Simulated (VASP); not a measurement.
**Mg2Sn: single point with r2SCAN**

The system is Mg2Sn.

```
CELL_PARAMETERS angstrom
0.00000 3.48133 3.48133
3.48133 0.00000 3.48133
3.48133 3.48133 0.00000
ATOMIC_POSITIONS crystal
Sn 0.00000 0.00000 0.00000
Mg 0.25000 0.25000 0.25000
Mg 0.75000 0.75000 0.75000
```

This cell differs from its parent crystal: strain +3.0%.

```json
{
 "Program": "VASP 6.6.1",
 "Task": "single point",
 "Functional": "r2SCAN",
 "Potentials or basis": "VASP PAW PBE potentials, release 64 (Sn_d, Mg)",
 "Cutoff": "660 eV",
 "k mesh": "6 × 6 × 6",
 "Occupations": "fermi-dirac, width 0.02 eV",
 "Spin": "non-collinear spin, zero start, spin-orbit coupling",
 "Starting moments": "[[0.0, 0.0, 0.0], [0.0, 0.0, 0.0], [0.0, 0.0, 0.0]] μB"
}
```

* Pressure: -3.6 GPa
* Net moment: 0.00 μB per cell
* Valence electrons inside the program's atomic spheres: Sn 12.45; Mg 0.29

Moments on the atoms (μB; x, y, z):
```
Sn  0.00 0.00 0.00
Mg  0.00 0.00 0.00
Mg  0.00 0.00 0.00
```

It took 17 min on 1 thread of Intel(R) Xeon(R) 6975P-C (Granite Rapids), on a shared host, peak memory 0.7 GiB.

Caveat: the cell differs from its parent crystal (strain +3.0%); the cell stands under tension; the structure was generated, so it needn't be the stable form of Mg2Sn; the PAW data sets were made with another functional, which shifts forces and pressure a little.
